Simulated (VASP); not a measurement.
# LiAuO4 (P4/mmm) in VASP: electric field gradients with PBEsol

Aim: the electric field gradients of LiAuO4 with PBEsol.

Program: VASP 6.6.1. These are calculated values, not measurements. Logs are shortened: lines on timing, memory, paths and dates and some standing lists are left out, and cuts for length are marked.

## (1) The cell of the first run

Symmetry: P4/mmm, No. 123, tetragonal system. Conventional cell: a = 3.434 Å, b = 3.434 Å, c = 4.959 Å, α = 90.00°, β = 90.00°, γ = 90.00°. Within 2.8 Å of Li (site symmetry 4/mmm) lie 8 O at 2.14 Å. Au (site symmetry 4/mmm) has 8 O at 2.09 Å within 2.8 Å. Within 2.8 Å of O (site symmetry 2mm) lie 2 Au at 2.09 Å and 2 Li at 2.14 Å and 6 O at 2.40 to 2.56 Å.

## (2) Electric field gradients, PBEsol

The input, INCAR:

```
PREC     = Accurate       # precision mode
ENCUT    = 520            # plane-wave cutoff, eV
EDIFF    = 1E-8           # SCF threshold, eV
ISMEAR   = -1             # smearing method
SIGMA    = 0.15           # smearing width, eV
LREAL    = F              # projectors in reciprocal space
LASPH    = T              # aspherical terms in the spheres
NELM     = 60             # most SCF steps
ALGO     = Normal         # electronic algorithm
ISIF     = 2              # what is computed and relaxed
LWAVE    = F              # write WAVECAR
LCHARG   = F              # write CHGCAR
GGA      = PS             # functional
LEFG     = T            
NBANDS   = 28             # bands
```

The input, KPOINTS:

```
Automatic mesh
0
Gamma
  10 10 8
```

The input, POSCAR:

```
LiAuO4
1.0
    3.4341817514      0.0000000000      0.0000000000
    0.0000000000      3.4341817514      0.0000000000
    0.0000000000      0.0000000000      4.9590997998
Li Au O
1 1 4
Direct
    0.5000000000      0.5000000000      0.5000000000
    0.0000000000      0.0000000000      0.0000000000
    0.0000000000      0.5000000000      0.2416088615
    0.5000000000      0.0000000000      0.7583911385
    0.0000000000      0.5000000000      0.7583911385
    0.5000000000      0.0000000000      0.2416088615
```

Potentials or basis: VASP PAW PBE potentials, release 64 (Li_sv, Au, O).

The run is started by

```sh
> cat potpaw_PBE.64/Li_sv/POTCAR potpaw_PBE.64/Au/POTCAR potpaw_PBE.64/O/POTCAR > POTCAR
> mpirun -np 1 vasp_std > vasp.out
```

OUTCAR:

```text
PREC = Accurate
   ENCUT = 520
   EDIFF = 1E-8
   ISMEAR = -1
   LREAL = F
   LASPH = T
   NELM = 60
   ISIF = 2
   GGA = PS

 ion  position               nearest neighbor table
   1  0.500  0.500  0.500-   3 2.14   4 2.14   5 2.14   6 2.14   4 2.14   6 2.14   3 2.14   5 2.14

   2  0.000  0.000  0.000-   3 2.09   4 2.09   5 2.09   6 2.09   3 2.09   5 2.09   4 2.09   6 2.09

   3  0.000  0.500  0.242-   2 2.09   2 2.09   1 2.14   1 2.14
   4  0.500  0.000  0.758-   2 2.09   2 2.09   1 2.14   1 2.14
   5  0.000  0.500  0.758-   2 2.09   2 2.09   1 2.14   1 2.14
   6  0.500  0.000  0.242-   2 2.09   2 2.09   1 2.14   1 2.14

  LATTYP: Found a simple tetragonal cell.
 ALAT       =     3.4341817514
 C/A-ratio  =     1.4440411600

  Lattice vectors:

 A1 = (   3.4341817514,   0.0000000000,   0.0000000000)
 A2 = (   0.0000000000,   3.4341817514,   0.0000000000)
 A3 = (   0.0000000000,   0.0000000000,   4.9590997998)

Analysis of symmetry for initial positions (statically):
=====================================================================
 Subroutine PRICEL returns:
 Original cell was already a primitive cell.

 Routine SETGRP: Setting up the symmetry group for a
 simple tetragonal supercell.

 Subroutine GETGRP returns: Found 16 space group operations
 (whereof 16 operations were pure point group operations)
 out of a pool of 16 trial point group operations.

The static configuration has the point symmetry D_4h.

Analysis of symmetry for dynamics (positions and initial velocities):
=====================================================================
 Subroutine PRICEL returns:
 Original cell was already a primitive cell.

 Routine SETGRP: Setting up the symmetry group for a
 simple tetragonal supercell.

 Subroutine GETGRP returns: Found 16 space group operations
 (whereof 16 operations were pure point group operations)
 out of a pool of 16 trial point group operations.

The dynamic configuration has the point symmetry D_4h.

 Subroutine INISYM returns: Found 16 space group operations
 (whereof 16 operations are pure point group operations),
 and found     1 'primitive' translations

----------------------------------------------------------------------------------------

                                     Primitive cell

  volume of cell :      58.4857

  direct lattice vectors                    reciprocal lattice vectors
     3.434181751  0.000000000  0.000000000     0.291190179  0.000000000  0.000000000
     0.000000000  3.434181751  0.000000000     0.000000000  0.291190179  0.000000000
     0.000000000  0.000000000  4.959099800     0.000000000  0.000000000  0.201649501

  length of vectors
     3.434181751  3.434181751  4.959099800     0.291190179  0.291190179  0.201649501

  position of ions in fractional coordinates (direct lattice)
     0.500000000  0.500000000  0.500000000
     0.000000000  0.000000000  0.000000000
     0.000000000  0.500000000  0.241608861
     0.500000000  0.000000000  0.758391139
     0.000000000  0.500000000  0.758391139
     0.500000000  0.000000000  0.241608861

  ion indices of the primitive-cell ions
   primitive index   ion index
                 1           1
                 2           2
                 3           3
                 4           4
                 5           5
                 6           6

----------------------------------------------------------------------------------------

 KPOINTS: Automatic mesh

Automatic generation of k-mesh.
 Grid dimensions read from file:
 generate k-points for:   10   10    8

 Generating k-lattice:

  Cartesian coordinates                     Fractional coordinates (reciprocal lattice)
[... 49 lines left out ...]
   NGXF,Y,Z  is equivalent  to a cutoff of  27.11, 27.11, 26.82 a.u.
 SYSTEM =  unknown system
   PREC   = accura    normal or accurate (medium, high low for compatibility)
   ISTART =      0    job   : 0-new  1-cont  2-samecut
   ICHARG =      2    charge: 1-file 2-atom 10-const
   ISPIN  =      1    spin polarized calculation?
   LNONCOLLINEAR =      F non collinear calculations
   LSORBIT =      F    spin-orbit coupling
   LASPH  =      T    aspherical Exc in radial PAW
   ENCUT  =  520.0 eV  38.22 Ry    6.18 a.u.   6.39  6.39  9.22*2*pi/ulx,y,z
   NELM   =     60;   NELMIN=  2; NELMDL= -5     # of ELM steps
   EDIFF  = 0.1E-07   stopping-criterion for ELM
   LREAL  =      F    real-space projection
   EDIFFG = 0.1E-06   stopping-criterion for IOM
   NSW    =      0    number of steps for IOM
   IBRION =     -1    ionic relax: 0-MD 1-quasi-New 2-CG
   NFREE  =      0    steps in history (QN), initial steepest desc. (CG)
   ISIF   =      2    stress and relaxation
   ISYM   =      2    0-nonsym 1-usesym 2-fastsym
   POTIM  = 0.5000    time-step for ionic-motion
   TEBEG  =    0.0;   TEEND  =   0.0 temperature during run
   PSTRESS=    0.0 pullay stress
   NELECT =      38.0000    total number of electrons
   NUPDOWN=      -1.0000    fix difference up-down
   EMIN   =  10.00;   EMAX   =-10.00  energy-range for DOS
   EFERMI =   0.00;   METHOD = LEGACY
   ISMEAR =    -1;   SIGMA  =   0.15  broadening in eV -4-tet -1-fermi 0-gaus
   EFERMI_NEDOS =   21; number of points for ismear=-14 and -15
   IALGO  =     38    algorithm
   IMIX   =      4    mixing-type and parameters
     AMIX     =   0.40;   BMIX     =  1.00
     AMIX_MAG =   1.60;   BMIX_MAG =  1.00
  volume/ion in A,a.u.               =       9.75        65.78
  Fermi-wavevector in a.u.,A,eV,Ry     =   1.417924  2.679487 27.354621  2.010508
  Thomas-Fermi vector in A             =   2.539103
   LORBIT       =      0    0 simple, 1 ext, 2 COOP (PROOUT), +10 PAW based schemes
   GGA     = PS    functional components
   LHFCALC =     F    Hartree Fock is set to
   AEXX    =    0.0000 exact exchange contribution
   IVDW    =     0    specifies the selected vdW correction
   LEPSILON=     F    determine dielectric tensor
   LRPA    =     F    only Hartree local field effects (RPA)
 non-spin polarized calculation
  energy-cutoff  :      520.00
  volume of cell :       58.49
 maximum number of plane-waves:      1602
 NGX is ok and might be reduce to    28
   NGX = 13   NGY = 13   NGZ = 19

 number of electron      37.9999985 magnetization

 Free energy of the ion-electron system (eV)
  ---------------------------------------------------
  ext. energy  EPLUGINS =         0.00000000
  ---------------------------------------------------
  free energy    TOTEN  =       -26.75114500 eV

  energy without entropy =      -26.53607585  energy(sigma->0) =      -26.64361043

 E-fermi :   3.9222     XC(G=0): -11.4970

 val. band max:        3.9220632727   @ k =   0.4000   0.0000   0.3750
 cond. band min:       3.9236157664   @ k =   0.4000   0.4000   0.2500
 fundamental gap:      0.0015524937
 Fermi energy:         3.9222073895

 k-point     1 :       0.0000    0.0000    0.0000
  band No.  band energies     occupation
      1     -38.0574      2.00000
      2     -15.6939      2.00000
      3     -13.9969      2.00000
      4     -13.4224      2.00000
      5     -11.8386      2.00000
      6      -4.1772      2.00000
[... 733 lines left out ...]
     27      17.0427      0.00000
     28      17.4074      0.00000

 [... further k-points ...]
[... 5 lines left out ...]
  --------------------------------------------------------------------------------------
  -------------------------------------------------------------------------------------
  Total        0.1213300      0.1213300      0.1429107      0.0000000     -0.0000000      0.0000000
  in kB        3.3237568      3.3237568      3.9149479      0.0000000     -0.0000000      0.0000000
  external PRESSURE =       3.5208205 kB  Pullay stress =       0.0000000 kB

 VOLUME and BASIS-vectors are now :
 -----------------------------------------------------------------------------
  energy-cutoff  :      520.00
  volume of cell :       58.49
      direct lattice vectors                 reciprocal lattice vectors
     3.434181751  0.000000000  0.000000000     0.291190179  0.000000000  0.000000000
     0.000000000  3.434181751  0.000000000     0.000000000  0.291190179  0.000000000
     0.000000000  0.000000000  4.959099800     0.000000000  0.000000000  0.201649501

 POSITION                                       TOTAL-FORCE (eV/Angst)
 -----------------------------------------------------------------------------------
      1.71709      1.71709      2.47955         0.000000      0.000000      0.000000
      0.00000      0.00000      0.00000         0.000000      0.000000      0.000000
      0.00000      1.71709      1.19816         0.000000     -0.000000      0.056428
      1.71709      0.00000      3.76094         0.000000      0.000000     -0.056428
      0.00000      1.71709      3.76094         0.000000     -0.000000     -0.056428
      1.71709      0.00000      1.19816        -0.000000      0.000000      0.056428
 -----------------------------------------------------------------------------------
    total drift:                                0.000000     -0.000000     -0.000000

  FREE ENERGIE OF THE ION-ELECTRON SYSTEM (eV)
  ---------------------------------------------------
  free  energy   TOTEN  =       -26.7511450040 eV

  energy  without entropy=      -26.5360758465  energy(sigma->0) =      -26.64361043

 Electric field gradients (V/A^2)
---------------------------------------------------------------------
 ion       V_xx      V_yy      V_zz      V_xy      V_xz      V_yz
---------------------------------------------------------------------
   1       0.216     0.216    -0.432     0.000    -0.000     0.000
   2      -2.577    -2.577     5.153    -0.000    -0.000     0.000
   3    -143.369   134.481     8.888    -0.000     0.000     0.000
   4     134.481  -143.369     8.888    -0.000     0.000     0.000
   5    -143.369   134.481     8.888     0.000    -0.000     0.000
   6     134.481  -143.369     8.888    -0.000    -0.000    -0.000
---------------------------------------------------------------------

 Electric field gradients after diagonalization (V/A^2)
 (convention: |V_zz| > |V_xx| > |V_yy|)
----------------------------------------------------------------------
 ion       V_xx      V_yy      V_zz     asymmetry (V_yy - V_xx)/ V_zz
----------------------------------------------------------------------
   1       0.216     0.216    -0.432       0.000
   2      -2.577    -2.577     5.153       0.000
   3     134.481     8.888  -143.369       0.876
   4     134.481     8.888  -143.369       0.876
   5     134.481     8.888  -143.369       0.876
   6     134.481     8.888  -143.369       0.876
----------------------------------------------------------------------

           NMR quadrupolar parameters

 Cq : quadrupolar parameter    Cq=e*Q*V_zz/h
 eta: asymmetry parameters     (V_yy - V_xx)/ V_zz
 Q  : nuclear electric quadrupole moment in mb (millibarn)
----------------------------------------------------------------------
 ion       Cq(MHz)       eta       Q (mb)
----------------------------------------------------------------------
   1      -0.001       0.000       1.000
   2       0.012       0.000       1.000
   3      -0.347       0.876       1.000
   4      -0.347       0.876       1.000
   5      -0.347       0.876       1.000
   6      -0.347       0.876       1.000
----------------------------------------------------------------------
```

Run time: 6.4 min. Hardware: 1 thread of Oxide Virtual Turin-like, shared host; peak memory 0.24 GiB.

Results:

| Item | Value |
| --- | --- |
| Free energy | -26.7511 eV |
| Largest force | 0.056 eV/Å |
| Band gap on the k mesh | zero (band 19 reaches 4.61 eV, above the bottom of band 20 at 3.67 eV) |

Forces in eV/Å, atoms in the order of the input:
```
Li   0.000  0.000  0.000
Au   0.000  0.000  0.000
O    0.000  0.000  0.056
O    0.000  0.000 -0.056
O    0.000  0.000 -0.056
O    0.000  0.000  0.056
```

Electric field gradients, principal values (V/Å²):
```csv
atom,least,middle,greatest (by size)
1 Li,0.216,0.216,-0.432
2 Au,-2.577,-2.577,5.153
3 O,8.888,134.481,-143.369
4 O,8.888,134.481,-143.369
5 O,8.888,134.481,-143.369
6 O,8.888,134.481,-143.369
```

Caveat: the cutoff is under 1.25 times the usual one of these potentials, so pressure, stress and relaxed cells hold a basis-set (Pulay) error; without QUAD_EFG the Cq values of the log hold for a quadrupole moment of 1 mb, not for the nuclei; the PAW data sets were made with another functional, which shifts forces and pressure a little; spin-orbit coupling is left out, which moves the levels of the heavy elements.
